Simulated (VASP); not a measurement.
# MgSnSb2 (P3m1) in VASP: settings compared, part 3 of 3

VASP 6.6.1. The steps go on from the part before.

### Step 5. Single point, LDA

This run uses another cell than the first one, of 34.91 Å³/atom.

The input, INCAR:

```
  ALGO = Normal
  EDIFF = 1E-6
  ENCUT = 600
  GGA = CA
  GGA_COMPAT = False
  ISIF = 2
  ISMEAR = -1
  LASPH = True
  LCHARG = True
  LELF = True
  LREAL = False
  LVHAR = True
  LWAVE = False
  NBANDS = 21
  NELM = 120
  PREC = Accurate
  SIGMA = 0.02
```

The input, KPOINTS:

```
k-points
0
Gamma
  6 6 4
```

The input, POSCAR:

```
MgSnSb2
1.0
    4.6286143573      0.0000000000      0.0000000000
   -2.3143071787      4.0084976178      0.0000000000
    0.0000000000      0.0000000000      7.5251847826
Mg Sn Sb
1 1 2
Direct
    0.3333333333      0.6666666667     -0.0294816799
    0.6666666667      0.3333333333      0.5242701676
    0.3333333333      0.6666666667      0.3635509170
    0.6666666667      0.3333333333      0.8916605953
```

Potentials or basis: VASP PAW LDA potentials, release 64 (Mg, Sn_d, Sb).

Run with:

```
cat potpaw_LDA.64/Mg/POTCAR potpaw_LDA.64/Sn_d/POTCAR potpaw_LDA.64/Sb/POTCAR > POTCAR
mpirun -np 1 vasp_std > vasp.out
```

OUTCAR:

```text
EDIFF = 1E-6
   ENCUT = 600
   GGA = CA
   ISIF = 2
   ISMEAR = -1
   LASPH = True
   LREAL = False
   NELM = 120
   PREC = Accurate

 ion  position               nearest neighbor table
   1  0.333  0.667  0.971-   4 2.74   4 2.74   4 2.74   3 2.96
   2  0.667  0.333  0.524-   4 2.76   3 2.93   3 2.93   3 2.93
   3  0.333  0.667  0.364-   2 2.93   2 2.93   2 2.93   1 2.96
   4  0.667  0.333  0.892-   1 2.74   1 2.74   1 2.74   2 2.76

  LATTYP: Found a hexagonal cell.
 ALAT       =     4.6286143573
 C/A-ratio  =     1.6257964483

  Lattice vectors:

 A1 = (   4.6286143573,   0.0000000000,   0.0000000000)
 A2 = (  -2.3143071787,   4.0084976178,   0.0000000000)
 A3 = (   0.0000000000,   0.0000000000,   7.5251847826)

Analysis of symmetry for initial positions (statically):
=====================================================================
 Subroutine PRICEL returns:
 Original cell was already a primitive cell.

 Routine SETGRP: Setting up the symmetry group for a
 hexagonal supercell.

 Subroutine GETGRP returns: Found  6 space group operations
 (whereof  6 operations were pure point group operations)
 out of a pool of 24 trial point group operations.

The static configuration has the point symmetry C_3v.

Analysis of symmetry for dynamics (positions and initial velocities):
=====================================================================
 Subroutine PRICEL returns:
 Original cell was already a primitive cell.

 Routine SETGRP: Setting up the symmetry group for a
 hexagonal supercell.

 Subroutine GETGRP returns: Found  6 space group operations
 (whereof  6 operations were pure point group operations)
 out of a pool of 24 trial point group operations.

The dynamic configuration has the point symmetry C_3v.

 Subroutine INISYM returns: Found  6 space group operations
 (whereof  6 operations are pure point group operations),
 and found     1 'primitive' translations

----------------------------------------------------------------------------------------

                                     Primitive cell

  volume of cell :     139.6207

  direct lattice vectors                    reciprocal lattice vectors
     4.628614357  0.000000000  0.000000000     0.216047379  0.124735012  0.000000000
    -2.314307179  4.008497618  0.000000000     0.000000000  0.249470025  0.000000000
     0.000000000  0.000000000  7.525184783     0.000000000  0.000000000  0.132887102

  length of vectors
     4.628614357  4.628614357  7.525184783     0.249470025  0.249470025  0.132887102

  position of ions in fractional coordinates (direct lattice)
     0.333333333  0.666666667  0.970518320
     0.666666667  0.333333333  0.524270168
     0.333333333  0.666666667  0.363550917
     0.666666667  0.333333333  0.891660595

  ion indices of the primitive-cell ions
   primitive index   ion index
                 1           1
                 2           2
                 3           3
                 4           4

----------------------------------------------------------------------------------------

 KPOINTS: k-points

Automatic generation of k-mesh.
 Grid dimensions read from file:
 generate k-points for:    6    6    4

 Generating k-lattice:

  Cartesian coordinates                     Fractional coordinates (reciprocal lattice)
     0.036007896  0.020789169  0.000000000     0.166666667  0.000000000  0.000000000
     0.000000000  0.041578337  0.000000000     0.000000000  0.166666667  0.000000000
     0.000000000  0.000000000  0.033221776     0.000000000  0.000000000  0.250000000

  Length of vectors
     0.041578337  0.041578337  0.033221776

  Shift w.r.t. Gamma in fractional coordinates (k-lattice)
     0.000000000  0.000000000  0.000000000

 Subroutine IBZKPT returns following result:
 ===========================================

 Found     24 irreducible k-points:

 Following reciprocal coordinates:
            Coordinates               Weight
  0.000000  0.000000  0.000000      1.000000
  0.166667  0.000000  0.000000      6.000000
  0.333333  0.000000  0.000000      6.000000
  0.500000 -0.000000  0.000000      3.000000
  0.166667  0.166667  0.000000      6.000000
  0.333333  0.166667  0.000000     12.000000
[... 16 lines left out ...]
  0.333333  0.166667  0.500000     12.000000
  0.333333  0.333333  0.500000      2.000000
   k-points           NKPTS =     24   k-points in BZ     NKDIM =     24   number of bands    NBANDS=     21
   number of dos      NEDOS =    301   number of ions     NIONS =      4
   total plane-waves  NPLWV =  96000
   dimension x,y,z NGX =    40 NGY =   40 NGZ =   60
   dimension x,y,z NGXF=    80 NGYF=   80 NGZF=  120
   ions per type =               1   1   2
   NGX,Y,Z   is equivalent  to a cutoff of  14.37, 14.37, 13.26 a.u.
   NGXF,Y,Z  is equivalent  to a cutoff of  28.73, 28.73, 26.51 a.u.
 SYSTEM =  unknown system
   PREC   = accura    normal or accurate (medium, high low for compatibility)
   ISTART =      0    job   : 0-new  1-cont  2-samecut
   ICHARG =      2    charge: 1-file 2-atom 10-const
   ISPIN  =      1    spin polarized calculation?
   LNONCOLLINEAR =      F non collinear calculations
   LSORBIT =      F    spin-orbit coupling
   LASPH  =      T    aspherical Exc in radial PAW
   ENCUT  =  600.0 eV  44.10 Ry    6.64 a.u.   9.24  9.24 15.03*2*pi/ulx,y,z
   NELM   =    120;   NELMIN=  2; NELMDL= -5     # of ELM steps
   EDIFF  = 0.1E-05   stopping-criterion for ELM
   LREAL  =      F    real-space projection
   EDIFFG = 0.1E-04   stopping-criterion for IOM
   NSW    =      0    number of steps for IOM
   IBRION =     -1    ionic relax: 0-MD 1-quasi-New 2-CG
   NFREE  =      0    steps in history (QN), initial steepest desc. (CG)
   ISIF   =      2    stress and relaxation
   ISYM   =      2    0-nonsym 1-usesym 2-fastsym
   POTIM  = 0.5000    time-step for ionic-motion
   TEBEG  =    0.0;   TEEND  =   0.0 temperature during run
   PSTRESS=    0.0 pullay stress
   NELECT =      26.0000    total number of electrons
   NUPDOWN=      -1.0000    fix difference up-down
   EMIN   =  10.00;   EMAX   =-10.00  energy-range for DOS
   EFERMI =   0.00;   METHOD = LEGACY
   ISMEAR =    -1;   SIGMA  =   0.02  broadening in eV -4-tet -1-fermi 0-gaus
   EFERMI_NEDOS =   21; number of points for ismear=-14 and -15
   IALGO  =     38    algorithm
   IMIX   =      4    mixing-type and parameters
     AMIX     =   0.40;   BMIX     =  1.00
     AMIX_MAG =   1.60;   BMIX_MAG =  1.00
  volume/ion in A,a.u.               =      34.91       235.55
  Fermi-wavevector in a.u.,A,eV,Ry     =   0.934866  1.766641 11.891143  0.873974
  Thomas-Fermi vector in A             =   2.061715
   LORBIT       =      0    0 simple, 1 ext, 2 COOP (PROOUT), +10 PAW based schemes
   GGA     = CA    functional components
   LHFCALC =     F    Hartree Fock is set to
   AEXX    =    0.0000 exact exchange contribution
   IVDW    =     0    specifies the selected vdW correction
   LEPSILON=     F    determine dielectric tensor
   LRPA    =     F    only Hartree local field effects (RPA)
 non-spin polarized calculation
  energy-cutoff  :      600.00
  volume of cell :      139.62
 maximum number of plane-waves:      4686
 NGX is ok and might be reduce to    40
   NGX = 19   NGY = 19   NGZ = 31

 number of electron      26.0000005 magnetization

 Free energy of the ion-electron system (eV)
  ---------------------------------------------------
  ext. energy  EPLUGINS =         0.00000000
  ---------------------------------------------------
  free energy    TOTEN  =       -16.09552325 eV

  energy without entropy =      -16.09399180  energy(sigma->0) =      -16.09475753

 E-fermi :   3.7309     XC(G=0):  -8.5129

 val. band max:        3.7262048467   @ k =   0.0000   0.0000   0.2500
 cond. band min:       3.7941877844   @ k =   0.0000   0.3333   0.2500
 fundamental gap:      0.0679829377
 Fermi energy:         3.7309288934

 k-point     1 :       0.0000    0.0000    0.0000
  band No.  band energies     occupation
      1     -17.9485      2.00000
      2     -17.9485      2.00000
      3     -17.9306      2.00000
      4     -17.9060      2.00000
      5     -17.9060      2.00000
      6      -7.0884      2.00000
[... 550 lines left out ...]
      5     -17.9083      2.00000
      6      -5.4296      2.00000
[... 13 lines left out ...]
     20       9.6173      0.00000
     21      10.0806      0.00000

------------------------ aborting loop because EDIFF is reached ----------------------------------------

  FORCE on cell =-STRESS in cart. coord.  units (eV):
  Direction    XX          YY          ZZ          XY          YZ          ZX
  --------------------------------------------------------------------------------------
  -------------------------------------------------------------------------------------
  Total       -1.3764107     -1.3764107     -1.4915297      0.0000000      0.0000000      0.0000000
  in kB      -15.7946071    -15.7946071    -17.1156223      0.0000000      0.0000000      0.0000000
  external PRESSURE =     -16.2349455 kB  Pullay stress =       0.0000000 kB

 VOLUME and BASIS-vectors are now :
 -----------------------------------------------------------------------------
  energy-cutoff  :      600.00
  volume of cell :      139.62
      direct lattice vectors                 reciprocal lattice vectors
     4.628614357  0.000000000  0.000000000     0.216047379  0.124735012  0.000000000
    -2.314307179  4.008497618  0.000000000     0.000000000  0.249470025  0.000000000
     0.000000000  0.000000000  7.525184783     0.000000000  0.000000000  0.132887102

 POSITION                                       TOTAL-FORCE (eV/Angst)
 -----------------------------------------------------------------------------------
     -0.00000      2.67233      7.30333        -0.000000      0.000000     -0.022120
      2.31431      1.33617      3.94523         0.000000      0.000000     -0.058326
     -0.00000      2.67233      2.73579        -0.000000     -0.000000      0.042117
      2.31431      1.33617      6.70991         0.000000     -0.000000      0.038329
 -----------------------------------------------------------------------------------
    total drift:                               -0.000000      0.000000     -0.000832

  FREE ENERGIE OF THE ION-ELECTRON SYSTEM (eV)
  ---------------------------------------------------
  free  energy   TOTEN  =       -16.0955232546 eV

  energy  without entropy=      -16.0939917977  energy(sigma->0) =      -16.09475753
```

OSZICAR:

```text
N       E                     dE             d eps       ncg     rms          rms(c)
DAV:   1     0.181419344465E+03    0.18142E+03   -0.11701E+04  1018   0.129E+03
DAV:   2     0.338403700174E+01   -0.17804E+03   -0.17204E+03  1080   0.308E+02
DAV:   3    -0.158417645546E+02   -0.19226E+02   -0.18908E+02  1178   0.986E+01
DAV:   4    -0.165333589256E+02   -0.69159E+00   -0.69021E+00  1244   0.208E+01
DAV:   5    -0.165537843671E+02   -0.20425E-01   -0.20425E-01  1315   0.376E+00    0.433E+00
DAV:   6    -0.161696013748E+02    0.38418E+00   -0.51569E-01  1222   0.439E+00    0.238E+00
DAV:   7    -0.161010387657E+02    0.68563E-01   -0.47265E-01  1223   0.286E+00    0.986E-01
DAV:   8    -0.160971223908E+02    0.39164E-02   -0.49583E-02  1103   0.121E+00    0.891E-01
DAV:   9    -0.160981313558E+02   -0.10090E-02   -0.71179E-03  1191   0.411E-01    0.306E-01
DAV:  10    -0.160953813282E+02    0.27500E-02   -0.97856E-03  1160   0.570E-01    0.145E-01
DAV:  11    -0.160955320030E+02   -0.15067E-03   -0.15555E-03  1183   0.171E-01    0.174E-01
DAV:  12    -0.160955645666E+02   -0.32564E-04   -0.47033E-05  1530   0.445E-02    0.249E-01
DAV:  13    -0.160955369262E+02    0.27640E-04   -0.41552E-04  1241   0.144E-01    0.504E-02
DAV:  14    -0.160955279001E+02    0.90261E-05   -0.50658E-05  1083   0.467E-02    0.442E-02
DAV:  15    -0.160955247874E+02    0.31127E-05   -0.96054E-06  1235   0.185E-02    0.235E-02
DAV:  16    -0.160955233653E+02    0.14221E-05   -0.24230E-06  1021   0.115E-02    0.478E-03
DAV:  17    -0.160955232546E+02    0.11071E-06   -0.27902E-07   534   0.379E-03
   1 F= -.16095523E+02 E0= -.16094758E+02  d E =-.153146E-02
```

stdout:

```text
POSCAR found type information on POSCAR MgSnSb
 POSCAR found :  3 types and       4 ions
 scaLAPACK will be used
 LDA part: xc-table for (Slater(with rela. corr.)+CA(PZ))
 , standard interpolation
 POSCAR, INCAR and KPOINTS ok, starting setup
 FFT: planning ... GRIDC
 FFT: planning ... GRID_SOFT
 FFT: planning ... GRID
 WAVECAR not read
 entering main loop
```

Wall time 47 s (1 thread of Intel Xeon 6975P-C (Granite Rapids), shared host); peak memory 0.3 GiB.

What came out:

| Property | Result |
| --- | --- |
| Free energy | -16.0955 eV |
| Pressure | -1.6 GPa |
| Largest force | 0.058 eV/Å |
| Band gap on the k mesh | zero (bands 13 and 14 overlap by 0.24 eV) |

Forces in eV/Å, atoms in the order of the input:
```
Mg   0.000  0.000 -0.022
Sn   0.000  0.000 -0.058
Sb   0.000  0.000  0.042
Sb   0.000  0.000  0.038
```

Stress tensor (GPa, compression positive):
```
-1.58  0.00  0.00
 0.00 -1.58  0.00
 0.00  0.00 -1.71
```

Levels at points of the mesh, in eV from the Fermi level:
```tsv
k point	band 11	band 12	band 13	band 14	band 15	band 16
(0.00, 0.00, 0.00)	-1.23	-0.30	0.12	0.12	2.01	2.10
(0.50, 0.00, 0.00)	-2.46	-2.02	-0.53	0.41	2.67	2.83
(0.00, 0.00, 0.50)	-1.27	-0.17	-0.13	-0.13	2.24	2.24
(0.50, 0.00, 0.50)	-2.25	-1.40	-0.87	0.24	1.20	2.80
```

Caveat: spin-orbit coupling is left out, which moves the levels of the heavy elements.

### Step 6. Single point, PBE

This run uses another cell than the first one, of 35.88 Å³/atom.

The input, INCAR:

```
SYSTEM = MgSnSb2
ALGO     = Normal         ! electronic algorithm
EDIFF    = 1E-6           ! SCF threshold, eV
ENCUT    = 600            ! plane-wave cutoff, eV
GGA      = PE             ! functional
GGA_COMPAT= .FALSE.      
ISIF     = 2              ! what is computed and relaxed
ISMEAR   = -1             ! smearing method
LASPH    = .TRUE.         ! aspherical terms in the spheres
LCHARG   = .TRUE.         ! write CHGCAR
LELF     = .TRUE.         ! ELF
LREAL    = .FALSE.        ! projectors in reciprocal space
LVHAR    = .TRUE.       
LWAVE    = .FALSE.        ! write WAVECAR
NBANDS   = 21             ! bands
NELM     = 120            ! most SCF steps
PREC     = Accurate       ! precision mode
SIGMA    = 0.02           ! smearing width, eV
```

The input, KPOINTS:

```
k-points
0
G
  6 6 4
  0 0 0
```

The input, POSCAR:

```
MgSnSb2
1.0
    4.6825172486      0.0000000000      0.0000000000
   -2.3412586243      4.0551788910      0.0000000000
    0.0000000000      0.0000000000      7.5581334865
Mg Sn Sb
1 1 2
Direct
    0.3333333333      0.6666666667     -0.0318712497
    0.6666666667      0.3333333333      0.5237682578
    0.3333333333      0.6666666667      0.3631133004
    0.6666666667      0.3333333333      0.8949896915
```

Potentials or basis: VASP PAW PBE potentials, release 64 (Mg, Sn_d, Sb).

Run with:

```
cat potpaw_PBE.64/Mg/POTCAR potpaw_PBE.64/Sn_d/POTCAR potpaw_PBE.64/Sb/POTCAR > POTCAR
mpirun -np 1 vasp_std > vasp.out
```

Wall time 46 s (1 thread of Intel Xeon 6975P-C (Granite Rapids), shared host); peak memory 0.36 GiB.

Results (log left out):

```
Free energy            : -13.9824 eV
Pressure               : 0.0 GPa
Largest force          : 0.024 eV/Å
Band gap on the k mesh : zero (bands 13 and 14 overlap by 0.23 eV)
```

Forces on the atoms (eV/Å):
```
Mg   0.000  0.000  0.012
Sn   0.000  0.000  0.003
Sb   0.000  0.000 -0.024
Sb   0.000  0.000  0.010
```

Levels at points of the mesh, in eV from the Fermi level:
| k point | band 10 | band 11 | band 12 | band 13 | band 14 | band 15 | band 16 | band 17 |
| --- | --- | --- | --- | --- | --- | --- | --- | --- |
| (0.00, 0.00, 0.00) | -1.33 | -1.18 | -0.23 | 0.11 | 0.11 | 2.06 | 2.13 | 2.13 |
| (0.50, 0.00, 0.00) | -3.00 | -2.36 | -1.89 | -0.51 | 0.50 | 2.74 | 2.93 | 3.10 |
| (0.00, 0.00, 0.50) | -1.22 | -1.22 | -0.13 | -0.13 | -0.12 | 2.27 | 2.27 | 2.48 |
| (0.50, 0.00, 0.50) | -2.24 | -2.12 | -1.31 | -0.84 | 0.33 | 1.32 | 2.87 | 2.96 |

Caveat: spin-orbit coupling is left out, which moves the levels of the heavy elements.

### Step 7. The runs side by side

| level | potentials or basis | cell | gap on the mesh (eV) | pressure (GPa) | largest force (eV/Å) |
| --- | --- | --- | --- | --- | --- |
| LDA | VASP PAW LDA potentials, release 64 (Mg, Sn_d, Sb) | a = 4.574, b = 4.574, c = 7.348 Å, angles 90.0, 90.0, 120.0°, 4 atoms, atomic positions A | none | 0.1 | 0.03 |
| PBEsol | VASP PAW PBE potentials, release 64 (Mg, Sn_d, Sb) | a = 4.622, b = 4.622, c = 7.422 Å, angles 90.0, 90.0, 120.0°, 4 atoms, atomic positions A | none | 0.1 | 0.02 |
| PBE | VASP PAW PBE potentials, release 64 (Mg, Sn_d, Sb) | a = 4.629, b = 4.629, c = 7.525 Å, angles 90.0, 90.0, 120.0°, 4 atoms, atomic positions B | none | 1.2 | 0.19 |
| LDA | VASP PAW LDA potentials, release 64 (Mg, Sn_d, Sb) | a = 4.629, b = 4.629, c = 7.525 Å, angles 90.0, 90.0, 120.0°, 4 atoms, atomic positions B | none | -1.6 | 0.06 |
| PBE | VASP PAW PBE potentials, release 64 (Mg, Sn_d, Sb) | a = 4.683, b = 4.683, c = 7.558 Å, angles 90.0, 90.0, 120.0°, 4 atoms, atomic positions C | none | 0.0 | 0.02 |

Alike in all rows: task single point; no spin polarisation; k mesh 6 × 6 × 4; cutoff (eV) 600; smearing fermi-dirac 0.02 eV.

Caveats: spin-orbit coupling is left out, which moves the levels of the heavy elements; the PAW data sets were made with another functional, which shifts forces and pressure a little (at least some runs).

Total energies depend on the potentials used, so only differences within one code and one set of settings carry meaning.
